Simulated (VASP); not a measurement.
Input of a VASP 6.6.1 run:

File INCAR:

```
SYSTEM = O
PREC = Accurate ; ENCUT = 520
EDIFF = 1E-6 ; ISMEAR = 1
SIGMA = 0.1 ; LREAL = .FALSE.
LASPH = .TRUE. ; NELM = 120
ALGO = Normal ; ISIF = 2
LWAVE = .FALSE. ; LCHARG = .FALSE.
LDIPOL = .TRUE. ; IDIPOL = 3
DIPOL = 0.5 0.5 0.500 ; GGA = PS
NBANDS = 41 ; GGA_COMPAT = .FALSE.
NELMDL = -8
```

Contents of KPOINTS:

```
regular mesh
0
G
  5 5 1
  0 0 0
```

Contents of POSCAR:

```
O
1.0
    3.0700546194      0.0000000000      0.0000000000
    1.5350273097      2.6587452914      0.0000000000
    0.0000000000      0.0000000000     27.9067732251
O
10
Direct
    1.0000000000      0.0000000000      0.3540365181
    0.0000000000      0.0000000000      0.2866687573
    0.6666666667      0.6666666667      0.4438601993
    0.6666666667      0.6666666667      0.3764924384
    0.3333333333      0.3333333333      0.5336838804
    0.3333333333      0.3333333333      0.4663161196
    1.0000000000      0.0000000000      0.6235075616
    1.0000000000      0.0000000000      0.5561398007
    0.6666666667      0.6666666667      0.7133312427
    0.6666666667      0.6666666667      0.6459634819
```

Potentials or basis: VASP PAW PBE potentials, release 64 (O).

The run is started by

```console
$ cat potpaw_PBE.64/O/POTCAR > POTCAR
$ mpirun -np 1 vasp_std > vasp.out
```

(1) Estimate the band gap on the k mesh.

(2) Predict the largest force.

## Answers

(1) 0.03 eV (least direct gap 0.11 eV).

(2) 5.277 eV/Å.

Caveat: the k points lie up to 0.47 Å⁻¹ apart; the PAW data sets were made with another functional, which shifts forces and pressure a little.

The PBEsol single point behind this (10 atoms in its input) took 2.4 min of wall time on one MPI rank of Intel Xeon 8481C. The host was shared with other jobs, which can slow a run.
